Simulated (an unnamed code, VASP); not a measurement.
# Al14SiO24: VASP beside the unnamed code

The input INCAR:

```
PREC = Accurate
ENCUT = 520
EDIFF = 1E-6
ISMEAR = -1
SIGMA = 0.01
LREAL = Auto
LASPH = True
NELM = 120
ALGO = Normal
ISIF = 2
LWAVE = False
LCHARG = False
GGA = PE
NBANDS = 120
GGA_COMPAT = False
```

KPOINTS

```
Automatic mesh
0
Gamma
  1 1 1
```

The input POSCAR:

```
Al14SiO24
1.0
    2.4039417622      1.3879164235      4.3742070937
   -4.8078835245      2.7758328471      8.7484141875
    0.0000000000     -5.5516656942      8.7484141875
Si Al O
1 14 24
Direct
    0.6608628913      0.3292309501      0.3306945380
    0.1497102135      0.0754374997      0.0711916125
    0.3541144081      0.1746322920      0.1738508056
    0.6490676210      0.3244311852      0.8227581709
    0.8471662086      0.4259353148      0.9291973264
    0.1410646762      0.0897497406      0.5634467098
    0.3532077398      0.1757448570      0.6749189342
    0.6411424758      0.8251425128      0.3269550955
    0.8495684775      0.9263595147      0.4275064868
    0.1307099507      0.5625718340      0.0921461302
    0.3430946385      0.6819061784      0.1722864522
    0.6510904503      0.8269393052      0.8214512384
    0.8576552287      0.9262016114      0.9229099681
    0.1729991150      0.5680785458      0.5665269697
    0.3552104175      0.6758688917      0.6815037005
    0.4431027584      0.0284802712      0.3739344471
    0.9344327953      0.1316712031      0.2810838178
    0.0416280005      0.3699928913      0.2149474265
    0.7507825448      0.2207516083      0.0274217502
    0.3056459639      0.2693348932      0.4627697845
    0.5565962353      0.4610115919      0.1367048241
    0.4455450006      0.0281282430      0.8735777558
    0.9447253631      0.1291124769      0.7713168462
    0.0536199527      0.3760385251      0.7212133162
    0.7476463593      0.2172237990      0.5223831318
    0.2524260004      0.2752319165      0.9690815962
    0.5163742931      0.4789313922      0.6431938436
    0.4214477643      0.5233329867      0.3696972712
    0.9427072898      0.6461356761      0.2591651999
    0.0579624094      0.8797511644      0.2217380349
    0.7483386630      0.7213561467      0.0307203696
    0.2486029907      0.7773838931      0.4718900642
    0.5550598880      0.9746652273      0.1233724017
    0.4404744325      0.5279159142      0.8841521572
    0.9370834128      0.6245177931      0.7870791117
    0.0573225636      0.8775803419      0.7207801926
    0.7561717409      0.7198228438      0.5278614116
    0.2541791957      0.7794263355      0.9690754389
    0.5572452057      0.9688528579      0.6264791275
```

Input for the unnamed code:

```yaml
crystal:
  checkpoint: "../q0.relax.run"
  host: checkpoint
basis:
  ecutwfc: 420
  xc_grid: 2
hamiltonian:
  xc: pbe
  pseudopotentials: { kind: paw, paw: { folder: soft_1 } }
kpoints:
  mp_grid: { grid: [1, 1, 1] }
scf:
  occupations: { method: fermi_dirac, width: 0.01 }
  max_iter: 60
output:
  forces: true
  eigenvalues: true
  charged_corrections:
    epsilon: [3.28, 3.28, 3.25]
    static_epsilon: [10.14, 10.14, 12.5]
    defect_position: [0.75, 0.375, 0.375]
checkpoint:
  read: "../q0.relax.run"
  write: "../q0.s2.run"
  compress: false
  write_wavefunctions: false
  write_every: 100000
```

Alike in both runs: task single point; functional PBE; k mesh 1 × 1 × 1; occupations fermi-dirac, width 0.01 eV; no spin polarisation.

|  | VASP | unnamed code |
| --- | --- | --- |
| version | VASP 6.6.1 | unnamed code |
| potentials or method | VASP PAW PBE potentials, release 64 (Si, Al, O) | plane-wave PAW DFT |
| plane-wave cutoff (eV) | 520 | 420 |
| valence electrons in the cell | 190 | 190 |

|  | VASP | unnamed code | unnamed code less VASP |
| --- | --- | --- | --- |
| rms of the force components (eV/Å) | 0.270 | 0.268 | -0.0020 |

The functional is the same, so the differences come from potentials, cutoffs and numerics.

The k mesh is coarse, so the values compare programs but aren't converged.

Time and hardware:

|  | VASP | unnamed code |
| --- | --- | --- |
| wall time | not given | 1.7 s |
| run on | 1 core | 8 threads |
| processor | Intel Xeon 8481C | Arm Neoverse V1 |
| launch command | `mpirun -np 1 vasp_gam > vasp.out` | `dft run input.yaml --threads 8 --pin off --max-ram 19783MiB --backend cpu --events-out ev --progress --plain --runs-dir out` |

Each run was timed once on a shared host, so it is rough. A time includes anything else that the run computed. The unnamed code was a development build. These times show the scale of the cost.
